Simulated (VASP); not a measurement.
# Ga2PN (R3m) in VASP: notebook

Runs on Ga2PN. Level: PBEsol. Tasks: single point, relaxation of cell and atoms.

All numbers are computed with VASP 6.6.1; they aren't measurements. Logs are shortened: lines on timing, memory, paths and dates and some standing lists are left out, and cuts for length are marked.

## Step 1: The cell of the first run

It takes space group R3m (No. 160, trigonal). Conventional cell: a = 3.512 Å, b = 3.512 Å, c = 17.455 Å, α = 90.00°, β = 90.00°, γ = 120.00°. Within 2.8 Å of Ga (site symmetry 3m) lie 3 N at 2.10 Å and 1 P at 2.34 Å. Within 2.6 Å of Ga (site symmetry 3m) lie 1 N at 1.95 Å and 3 P at 2.25 Å. Within 3.0 Å of P (site symmetry 3m) lie 4 Ga at 2.25 to 2.34 Å. N (site symmetry 3m) has 4 Ga at 1.95 to 2.10 Å within 2.6 Å.

## Step 2: Single point, PBEsol

File INCAR:

```
PREC = Accurate
ENCUT = 600
EDIFF = 1E-6
ISMEAR = 0
SIGMA = 0.1
LREAL = False
LASPH = True
NELM = 120
ALGO = Normal
ISIF = 2
LWAVE = False
LCHARG = False
GGA = PS
NBANDS = 26
GGA_COMPAT = False
```

File KPOINTS:

```
Automatic mesh
0
Gamma
  6 6 6
```

File POSCAR:

```
Ga2PN
1.0
    1.7557993200      1.0137112100      5.8182296546
   -1.7557993200      1.0137112100      5.8182296546
    0.0000000000     -2.0274224200      5.8182296546
Ga P N
2 1 1
Direct
    0.0107165287      0.0107165287      0.0107165287
    0.4873167410      0.4873167410      0.4873167410
    0.8764868623      0.8764868623      0.8764868623
    0.3754798680      0.3754798680      0.3754798680
```

Potentials or basis: VASP PAW PBE potentials, release 64 (Ga_d, P, N).

Run with:

```sh
> cat potpaw_PBE.64/Ga_d/POTCAR potpaw_PBE.64/P/POTCAR potpaw_PBE.64/N/POTCAR > POTCAR
> mpirun -np 1 vasp_std > vasp.out
```

OUTCAR:

```text
PREC = Accurate
   ENCUT = 600
   EDIFF = 1E-6
   ISMEAR = 0
   LREAL = False
   LASPH = True
   NELM = 120
   ISIF = 2
   GGA = PS

 ion  position               nearest neighbor table
   1  0.011  0.011  0.011-   4 2.10   4 2.10   4 2.10   3 2.34
   2  0.487  0.487  0.487-   4 1.95   3 2.25   3 2.25   3 2.25
   3  0.876  0.876  0.876-   2 2.25   2 2.25   2 2.25   1 2.34
   4  0.375  0.375  0.375-   2 1.95   1 2.10   1 2.10   1 2.10

  LATTYP: Found a trigonal (rhomboedric) cell.
 ALAT       =     6.1613503376
 COS(alpha) =     0.8375843251

  Lattice vectors:

 A1 = (   1.7557993200,   1.0137112100,   5.8182296546)
 A2 = (  -1.7557993200,   1.0137112100,   5.8182296546)
 A3 = (   0.0000000000,  -2.0274224200,   5.8182296546)

Analysis of symmetry for initial positions (statically):
=====================================================================
 Subroutine PRICEL returns:
 Original cell was already a primitive cell.

 Routine SETGRP: Setting up the symmetry group for a
 trigonal (rhombohedral) supercell.

 Subroutine GETGRP returns: Found  6 space group operations
 (whereof  6 operations were pure point group operations)
 out of a pool of 12 trial point group operations.

The static configuration has the point symmetry C_3v.

Analysis of symmetry for dynamics (positions and initial velocities):
=====================================================================
 Subroutine PRICEL returns:
 Original cell was already a primitive cell.

 Routine SETGRP: Setting up the symmetry group for a
 trigonal (rhombohedral) supercell.

 Subroutine GETGRP returns: Found  6 space group operations
 (whereof  6 operations were pure point group operations)
 out of a pool of 12 trial point group operations.

The dynamic configuration has the point symmetry C_3v.

 Subroutine INISYM returns: Found  6 space group operations
 (whereof  6 operations are pure point group operations),
 and found     1 'primitive' translations

----------------------------------------------------------------------------------------

                                     Primitive cell

  volume of cell :      62.1343

  direct lattice vectors                    reciprocal lattice vectors
[... 87 lines left out ...]
   LSORBIT =      F    spin-orbit coupling
   LASPH  =      T    aspherical Exc in radial PAW
   ENCUT  =  600.0 eV  44.10 Ry    6.64 a.u.  12.31 12.31 12.31*2*pi/ulx,y,z
   NELM   =    120;   NELMIN=  2; NELMDL= -5     # of ELM steps
   EDIFF  = 0.1E-05   stopping-criterion for ELM
   LREAL  =      F    real-space projection
   EDIFFG = 0.1E-04   stopping-criterion for IOM
   NSW    =      0    number of steps for IOM
   IBRION =     -1    ionic relax: 0-MD 1-quasi-New 2-CG
   NFREE  =      0    steps in history (QN), initial steepest desc. (CG)
   ISIF   =      2    stress and relaxation
   ISYM   =      2    0-nonsym 1-usesym 2-fastsym
   POTIM  = 0.5000    time-step for ionic-motion
   TEBEG  =    0.0;   TEEND  =   0.0 temperature during run
   PSTRESS=    0.0 pullay stress
   NELECT =      36.0000    total number of electrons
   NUPDOWN=      -1.0000    fix difference up-down
   EMIN   =  10.00;   EMAX   =-10.00  energy-range for DOS
   EFERMI =   0.00;   METHOD = LEGACY
   ISMEAR =     0;   SIGMA  =   0.10  broadening in eV -4-tet -1-fermi 0-gaus
   EFERMI_NEDOS =   21; number of points for ismear=-14 and -15
   IALGO  =     38    algorithm
   IMIX   =      4    mixing-type and parameters
     AMIX     =   0.40;   BMIX     =  1.00
     AMIX_MAG =   1.60;   BMIX_MAG =  1.00
  volume/ion in A,a.u.               =      15.53       104.83
  Fermi-wavevector in a.u.,A,eV,Ry     =   1.364788  2.579076 25.342848  1.862647
  Thomas-Fermi vector in A             =   2.491073
   LORBIT       =      0    0 simple, 1 ext, 2 COOP (PROOUT), +10 PAW based schemes
   GGA     = PS    functional components
   LHFCALC =     F    Hartree Fock is set to
   AEXX    =    0.0000 exact exchange contribution
   IVDW    =     0    specifies the selected vdW correction
   LEPSILON=     F    determine dielectric tensor
   LRPA    =     F    only Hartree local field effects (RPA)
 non-spin polarized calculation
 Gauss-broadening in eV      SIGMA  =   0.10
  energy-cutoff  :      600.00
  volume of cell :       62.13
 maximum number of plane-waves:      2086
 NGX is ok and might be reduce to    50
   NGX = 25   NGY = 25   NGZ = 25

 number of electron      35.9999999 magnetization

 Free energy of the ion-electron system (eV)
  ---------------------------------------------------
  ext. energy  EPLUGINS =         0.00000000
  ---------------------------------------------------
  free energy    TOTEN  =       -21.95396038 eV

  energy without entropy =      -21.95211075  energy(sigma->0) =      -21.95303557

 E-fermi :   6.0500     XC(G=0): -10.8474

 val. band max:        6.0273104196   @ k =   0.1667   0.1667   0.1667
 cond. band min:       6.0732740942   @ k =   0.0000   0.0000   0.0000
 fundamental gap:      0.0459636746
 Fermi energy:         6.0500018498

 k-point     1 :       0.0000    0.0000    0.0000
  band No.  band energies     occupation
      1     -10.4636      2.00000
      2      -9.4676      2.00000
      3      -9.4676      2.00000
      4      -9.4321      2.00000
      5      -9.3715      2.00000
      6      -9.3715      2.00000
[... 685 lines left out ...]
     25      14.3803      0.00000
     26      15.5009      0.00000

 [... further k-points ...]

------------------------ aborting loop because EDIFF is reached ----------------------------------------

  FORCE on cell =-STRESS in cart. coord.  units (eV):
  Direction    XX          YY          ZZ          XY          YZ          ZX
  --------------------------------------------------------------------------------------
  -------------------------------------------------------------------------------------
  Total        0.0063892      0.0063892     -0.0250270      0.0000000      0.0000000     -0.0000000
  in kB        0.1647495      0.1647495     -0.6453384      0.0000000      0.0000000     -0.0000000
  external PRESSURE =      -0.1052798 kB  Pullay stress =       0.0000000 kB

 VOLUME and BASIS-vectors are now :
 -----------------------------------------------------------------------------
  energy-cutoff  :      600.00
  volume of cell :       62.13
      direct lattice vectors                 reciprocal lattice vectors
     1.755799320  1.013711210  5.818229655     0.284770585  0.164412374  0.057291196
    -1.755799320  1.013711210  5.818229655    -0.284770585  0.164412374  0.057291196
     0.000000000 -2.027422420  5.818229655     0.000000000 -0.328824748  0.057291196

 POSITION                                       TOTAL-FORCE (eV/Angst)
 -----------------------------------------------------------------------------------
      0.00000      0.00000      0.18705         0.000000     -0.000000     -0.026411
      0.00000      0.00000      8.50596         0.000000      0.000000     -0.005507
      0.00000      0.00000     15.29881         0.000000      0.000000      0.020419
      0.00000      0.00000      6.55388         0.000000      0.000000      0.011499
 -----------------------------------------------------------------------------------
    total drift:                                0.000000     -0.000000      0.000467

  FREE ENERGIE OF THE ION-ELECTRON SYSTEM (eV)
  ---------------------------------------------------
  free  energy   TOTEN  =       -21.9539603817 eV

  energy  without entropy=      -21.9521107511  energy(sigma->0) =      -21.95303557
```

stdout:

```text
POSCAR found type information on POSCAR GaP N
 POSCAR found :  3 types and       4 ions
 scaLAPACK will be used
 -----------------------------------------------------------------------------
|                                                                             |
|                                                                             |
|     You enforced a specific xc type in the INCAR file but a different       |
|     I HOPE YOU KNOW WHAT YOU ARE DOING!                                     |
|                                                                             |
 -----------------------------------------------------------------------------

 LDA part: xc-table for (Slater+PW92), standard interpolation
 POSCAR, INCAR and KPOINTS ok, starting setup
 FFT: planning ... GRIDC
 FFT: planning ... GRID_SOFT
 FFT: planning ... GRID
 WAVECAR not read
 entering main loop
```

Wall time 3.4 min (1 thread of Oxide Virtual Turin-like, shared host); peak memory 0.35 GiB.

What came out:

```
Free energy            : -21.9540 eV
Pressure               : 0.0 GPa
Largest force          : 0.026 eV/Å
Band gap on the k mesh : zero (bands 18 and 19 overlap by 0.05 eV)
```

Forces in eV/Å, atoms in the order of the input:
```
Ga   0.000  0.000 -0.026
Ga   0.000  0.000 -0.006
P    0.000  0.000  0.020
N    0.000  0.000  0.011
```

Levels at points of the mesh, in eV from the Fermi level:
| k point | band 14 | band 15 | band 16 | band 17 | band 18 | band 19 | band 20 | band 21 | band 22 | band 23 |
| --- | --- | --- | --- | --- | --- | --- | --- | --- | --- | --- |
| (0.00, 0.00, 0.00) | -2.93 | -2.93 | -1.64 | -1.21 | 0.02 | 0.02 | 3.81 | 4.85 | 4.85 | 5.10 |
| (0.50, 0.00, 0.00) | -6.81 | -4.64 | -4.31 | -3.96 | -2.01 | 1.81 | 2.82 | 3.14 | 4.62 | 6.43 |
| (0.50, 0.50, 0.00) | -7.59 | -4.16 | -4.00 | -2.23 | -1.60 | 0.33 | 1.96 | 2.15 | 5.27 | 5.41 |
| (0.50, 0.50, 0.50) | -5.05 | -2.89 | -2.89 | -0.16 | -0.16 | 0.46 | 3.39 | 4.24 | 5.13 | 5.13 |

Caveat: semilocal functionals underestimate gaps, and a narrow one can read as zero; the PAW data sets were made with another functional, which shifts forces and pressure a little.

## Step 3: Single point, PBEsol

File INCAR:

```
PREC = Accurate ; ENCUT = 600
EDIFF = 1E-6 ; ISMEAR = 0
SIGMA = 0.1 ; LREAL = False
LASPH = True ; NELM = 120
ALGO = Normal ; ISIF = 2
LWAVE = False ; LCHARG = False
GGA = PS ; NBANDS = 26
GGA_COMPAT = False
```

File KPOINTS:

```
Automatic mesh
0
Gamma
  12 12 12
```

File POSCAR:

```
Ga2PN
1.0
    1.7550497626      1.0132784529      5.8285616349
   -1.7550497626      1.0132784529      5.8285616349
    0.0000000000     -2.0265569058      5.8285616349
Ga P N
2 1 1
Direct
    0.0107969018      0.0107969018      0.0107969018
    0.4870884518      0.4870884518      0.4870884518
    0.8766637665      0.8766637665      0.8766637665
    0.3754508799      0.3754508799      0.3754508799
```

Potentials or basis: VASP PAW PBE potentials, release 64 (Ga_d, P, N).

Run with:

```sh
> cat potpaw_PBE.64/Ga_d/POTCAR potpaw_PBE.64/P/POTCAR potpaw_PBE.64/N/POTCAR > POTCAR
> mpirun -np 1 vasp_std > vasp.out
```

It took 22 min on 1 thread of Oxide Virtual Turin-like, shared host; peak memory 0.56 GiB.

It converged, with:

```yaml
Free_energy: -21.9669 eV
Pressure: -0.2 GPa
Largest_force: 0.022 eV/Å
Band_gap_on_the_k_mesh: zero (bands 18 and 19 overlap by 0.26 eV)
```

Forces in eV/Å, atoms in the order of the input:
```
Ga   0.000  0.000 -0.022
Ga   0.000  0.000  0.018
P    0.000  0.000 -0.015
N    0.000  0.000  0.019
```

Levels at points of the mesh, in eV from the Fermi level:
| k point | band 16 | band 17 | band 18 | band 19 | band 20 | band 21 |
| --- | --- | --- | --- | --- | --- | --- |
| (0.00, 0.00, 0.00) | -1.53 | -1.09 | 0.16 | 0.16 | 3.96 | 4.99 |
| (0.50, 0.00, 0.00) | -4.18 | -3.83 | -1.86 | 1.95 | 2.96 | 3.25 |
| (0.50, 0.50, 0.00) | -3.88 | -2.11 | -1.46 | 0.46 | 2.07 | 2.28 |
| (0.50, 0.50, 0.50) | -2.75 | -0.01 | -0.01 | 0.58 | 3.52 | 4.36 |

Caveat: semilocal functionals underestimate gaps, and a narrow one can read as zero; the PAW data sets were made with another functional, which shifts forces and pressure a little.

## Step 4: Single point, PBEsol

File INCAR:

```
ALGO = Normal
EDIFF = 1E-6
ENCUT = 600
GGA = PS
GGA_COMPAT = False
ISIF = 2
ISMEAR = -1
LASPH = True
LCHARG = True
LELF = True
LREAL = False
LVHAR = True
LWAVE = False
NBANDS = 26
NELM = 120
PREC = Accurate
SIGMA = 0.15
```

File KPOINTS:

```
k-points
0
Gamma
  12 12 12
```

File POSCAR:

```
Ga2PN
1.0
    1.7542645412      1.0128251051      5.8351711892
   -1.7542645412      1.0128251051      5.8351711892
    0.0000000000     -2.0256502101      5.8351711892
Ga P N
2 1 1
Direct
    0.0108875109      0.0108875109      0.0108875109
    0.4869188114      0.4869188114      0.4869188114
    0.8767414281      0.8767414281      0.8767414281
    0.3754522496      0.3754522496      0.3754522496
```

Run with:

```sh
> cat potpaw_PBE.64/Ga_d/POTCAR potpaw_PBE.64/P/POTCAR potpaw_PBE.64/N/POTCAR > POTCAR
> mpirun -np 1 vasp_std > vasp.out
```

Wall time 25 min (1 thread of Oxide Virtual Turin-like, shared host); peak memory 0.56 GiB.

The run converged. Its results:

```
Free energy            : -21.9774 eV
Pressure               : -0.2 GPa
Largest force          : 0.017 eV/Å
Band gap on the k mesh : zero (bands 18 and 19 overlap by 0.26 eV)
```

Forces on the atoms (eV/Å):
```
Ga   0.000  0.000 -0.017
Ga   0.000  0.000  0.015
P    0.000  0.000 -0.013
N    0.000  0.000  0.015
```

Levels at points of the mesh, in eV from the Fermi level:
| k point | band 15 | band 16 | band 17 | band 18 | band 19 | band 20 | band 21 | band 22 |
| --- | --- | --- | --- | --- | --- | --- | --- | --- |
| (0.00, 0.00, 0.00) | -2.83 | -1.57 | -1.13 | 0.12 | 0.12 | 3.92 | 4.96 | 4.96 |
| (0.50, 0.00, 0.00) | -4.56 | -4.23 | -3.86 | -1.90 | 1.91 | 2.92 | 3.19 | 4.68 |
| (0.50, 0.50, 0.00) | -4.05 | -3.92 | -2.15 | -1.50 | 0.42 | 2.01 | 2.24 | 5.35 |
| (0.50, 0.50, 0.50) | -2.78 | -2.78 | -0.05 | -0.05 | 0.55 | 3.49 | 4.31 | 5.24 |

Caveat: semilocal functionals underestimate gaps, and a narrow one can read as zero; the PAW data sets were made with another functional, which shifts forces and pressure a little.

## Step 5: Relaxation of cell and atoms, PBEsol

File INCAR:

```
SYSTEM = Ga2PN
PREC = Accurate
ENCUT = 600
EDIFF = 1E-7
ISMEAR = 0
SIGMA = 0.1
LREAL = .False.
LASPH = .True.
NELM = 120
ALGO = Normal
ISIF = 3
LWAVE = .False.
LCHARG = .False.
GGA = PS
IBRION = 2
NSW = 100
EDIFFG = -0.005
GGA_COMPAT = .False.
NELMIN = 4
```

File KPOINTS:

```
Automatic mesh
0
Gamma
  12 12 12
  0 0 0
```

File POSCAR:

```
Ga2PN
1.0
    1.7557993200      1.0137112100      5.8182296546
   -1.7557993200      1.0137112100      5.8182296546
    0.0000000000     -2.0274224200      5.8182296546
Ga P N
2 1 1
Direct
    0.0107165287      0.0107165287      0.0107165287
    0.4873167410      0.4873167410      0.4873167410
    0.8764868623      0.8764868623      0.8764868623
    0.3754798680      0.3754798680      0.3754798680
```

Run with:

```sh
> cat potpaw_PBE.64/Ga_d/POTCAR potpaw_PBE.64/P/POTCAR potpaw_PBE.64/N/POTCAR > POTCAR
> mpirun -np 1 vasp_std > vasp.out
```

It took 51 min on 1 thread of Oxide Virtual Turin-like, shared host; peak memory 0.57 GiB.

The run converged. Its results:

```yaml
Free_energy: -21.9669 eV
Relaxed_volume: 15.53 Å³/atom
Relaxed_cell: a = 6.168 Å, b = 6.168 Å, c = 6.168 Å, α = 33.05°, β = 33.05°, γ = 33.05°
Space_group_after_relaxing_to_0.1_Å: R3m (No. 160)
Energy_gained_by_relaxing: 0.1 meV/atom
Ionic_steps: 5
Pressure_after_relaxing: 0.0 GPa
Largest_force_after_relaxing: 0.004 eV/Å
Band_gap_on_the_k_mesh: zero (bands 18 and 19 overlap by 0.26 eV)
```

Forces on the atoms (eV/Å):
```
Ga   0.000  0.000 -0.004
Ga   0.000  0.000  0.002
P    0.000  0.000  0.001
N    0.000  0.000  0.001
```

Step by step:
```tsv
step	energy change (eV)	largest force (eV/Å)	pressure (GPa)	volume (Å³)
1	0.0000	0.0476	0.02	62.13
2	-0.0001	0.0048	-0.04	62.15
3	-0.0003	0.0100	-0.07	62.16
4	-0.0003	0.0046	0.06	62.10
5	-0.0003	0.0037	-0.02	62.12
```

Final structure:
```
Ga P N
1.0
     1.75447    1.01294    5.82572
    -1.75447    1.01294    5.82572
     0.00000   -2.02588    5.82572
Ga P N
2 1 1
Direct
  0.01073 0.01073 0.01073
  0.48714 0.48714 0.48714
  0.87663 0.87663 0.87663
  0.37550 0.37550 0.37550
```

Levels at points of the mesh, in eV from the Fermi level:
| k point | band 15 | band 16 | band 17 | band 18 | band 19 | band 20 | band 21 | band 22 |
| --- | --- | --- | --- | --- | --- | --- | --- | --- |
| (0.00, 0.00, 0.00) | -2.79 | -1.52 | -1.08 | 0.16 | 0.16 | 3.96 | 4.99 | 4.99 |
| (0.50, 0.00, 0.00) | -4.52 | -4.19 | -3.82 | -1.87 | 1.96 | 2.96 | 3.26 | 4.74 |
| (0.50, 0.50, 0.00) | -4.02 | -3.88 | -2.11 | -1.46 | 0.46 | 2.07 | 2.28 | 5.40 |
| (0.50, 0.50, 0.50) | -2.75 | -2.75 | -0.02 | -0.02 | 0.60 | 3.53 | 4.37 | 5.28 |

Caveat: semilocal functionals underestimate gaps, and a narrow one can read as zero; the PAW data sets were made with another functional, which shifts forces and pressure a little.

## Step 6: Summary

| task | cell | k mesh | smearing | gap on the mesh (eV) | pressure (GPa) | largest force (eV/Å) |
| --- | --- | --- | --- | --- | --- | --- |
| single point | a = 6.161 Å, angles 33.1°, 4 atoms, atomic positions A | 6 × 6 × 6 | gaussian 0.1 eV | none | 0.0 | 0.03 |
| single point | a = 6.171 Å, angles 33.0°, 4 atoms, atomic positions B | 12 × 12 × 12 | gaussian 0.1 eV | none | -0.2 | 0.02 |
| single point | a = 6.177 Å, angles 33.0°, 4 atoms, atomic positions C | 12 × 12 × 12 | fermi-dirac 0.15 eV | none | -0.2 | 0.02 |
| relaxation of cell and atoms | relaxed from a = 6.161 Å, angles 33.1°, 4 atoms, atomic positions A | 12 × 12 × 12 | gaussian 0.1 eV | none | 0.0 | - |

Alike in all rows: level PBEsol; potentials or basis VASP PAW PBE potentials, release 64 (Ga_d, P, N); no spin polarisation; cutoff (eV) 600.

Caveats: semilocal functionals underestimate gaps, and a narrow one can read as zero; the PAW data sets were made with another functional, which shifts forces and pressure a little.

Absolute energies hang on the potentials; compare differences alone.

The gap in the log of VASP goes by the Fermi energy; the results here count the filled bands.